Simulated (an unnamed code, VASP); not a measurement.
**Two plane-wave programs on LiCl**

File POSCAR:

```
LiCl
1.0
    0.0255603699      2.5560369889      2.5560369889
    2.5560369889      0.0255603699      2.5560369889
    2.5815973587      2.5815973587     -0.0000000001
Li Cl
1 1
Direct
    0.0000000000      0.0000000000      0.0000000000
    0.5000000000      0.5000000000      0.5000000000
```

File INCAR.step1:

```
SYSTEM = LiCl
PREC = Accurate
ENCUT = 520
EDIFF = 1E-5
ISMEAR = 0
SIGMA = 0.01
LREAL = .False.
LASPH = .True.
NELM = 80
ALGO = Normal
ISIF = 2
LWAVE = .True.
LCHARG = .False.
GGA = PE
NBANDS = 12
```

INCAR.step2

```
SYSTEM = LiCl
PREC = Accurate
ENCUT = 520
EDIFF = 1E-6
ISMEAR = 0
SIGMA = 0.01
LREAL = .False.
LASPH = .True.
NELM = 80
ALGO = Normal
ISIF = 2
LWAVE = .False.
LCHARG = .False.
GGA = PE
LHFCALC = .True.
HFSCREEN = 0.2079
PRECFOCK = Normal
ISTART = 1
NBANDS = 12
```

File KPOINTS:

```
regular mesh
0
Gamma
  6 6 6
  0 0 0
```

Input for the unnamed code:

```yaml
crystal:
  lattice:
    - [0.0255603699, 2.5560369889, 2.5560369889]
    - [2.5560369889, 0.0255603699, 2.5560369889]
    - [2.5815973587, 2.5815973587, -1.0e-10]
  atoms:
    - { symbol: Li, position: [0.0, 0.0, 0.0] }
    - { symbol: Cl, position: [0.5, 0.5, 0.5] }
kpoints:
  mp_grid: { grid: [6, 6, 6] }
  band_path:
    path:
      - [0.0, 0.0, 0.0]
      - [0.5, 0.0, 0.5]
      - [0.625, 0.25, 0.625]
      - [0.375, 0.375, 0.75]
      - [0.5, 0.5, 0.5]
      - [0.5, 0.25, 0.75]
      - [0.0625, 0.0625, 0.125]
    npoints: 1
hamiltonian:
  xc: hse06
scf:
  occupations: { method: fixed }
  n_extra_bands: 4
output:
  forces: true
  stress: true
  eigenvalues: true
```

Change from the starting cell: shear_xy strain +2.0%.

Alike in both runs: task single point; functional HSE06; k mesh 6 × 6 × 6; no spin polarisation.

|  | VASP | unnamed code |
| --- | --- | --- |
| version | VASP 6.6.1 | unnamed code |
| potentials or method | VASP PAW PBE potentials, release 64 (Li_sv, Cl) | plane waves, PAW |
| plane-wave cutoff (eV) | 520 | 420 |
| occupations | gaussian, width 0.01 eV | fixed |
| valence electrons in the cell | 10 | 10 |

|  | VASP | unnamed code | unnamed code less VASP |
| --- | --- | --- | --- |
| gap on the k mesh at the Fermi level (eV) | 7.73 | 7.72 | -0.007 |

The unnamed code's warnings: stress exchange threshold loose, stress scf threshold loose.

Noted on VASP's run: the cutoff is under 1.25 times that of the potentials, so the pressure is a little rough.

Run times:

- unnamed code: 23 s of wall time on 2 threads of an Arm Neoverse V2, started by `dft run input.yaml --threads 2 --pin off --max-ram 2211MiB --backend cpu --events-out ev --progress --plain --runs-dir out`.

Each run was timed once on a shared host, so it is rough. A run may also have computed things that aren't shown. The unnamed code was a development build.
